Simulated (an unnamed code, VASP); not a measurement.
One calculation of Pb, two programs

```
Pb
1.0
     3.25054    0.00000    0.00000
     0.00000    3.25054    0.00000
     0.00000    0.00000    3.25054
Pb
1
Direct
  0.00000 0.00000 0.00000
```

Alike in both runs: functional PBE; k mesh 6 × 6 × 6; occupations gaussian, width 0.1 eV; no spin polarisation.

The unnamed code relaxed the structure, and its values are those at the end. VASP's run is a single point on that final structure, the one shown.

|  | VASP | unnamed code |
| --- | --- | --- |
| version | VASP 6.6.1 | unnamed code |
| potentials or method | VASP PAW PBE potentials, release 64 (Pb_d), cutoff 500 eV | scalar-relativistic, plane waves, PAW |
| valence electrons in the cell | 14 | 14 |

```csv
,VASP,unnamed code,unnamed code less VASP
gap on the k mesh at the Fermi level (eV),none,none,-
pressure (GPa),-0.1,0.0,+0.04
```

A gap of «none» marks a metal or a gap that the smearing closes.

Neither program's run includes spin-orbit coupling.

Run times:

- unnamed code: 2.1 s of wall time on 2 threads of an Arm Neoverse V2, started by `dft run input.yaml --threads 2 --pin off --max-ram 5120MiB --backend cpu --events-out ev --progress --plain --runs-dir out`.

Each time is that of a single run on a shared host, so it is rough. The unnamed code's time covers its whole relaxation, of 6 steps. The unnamed code was a development build.
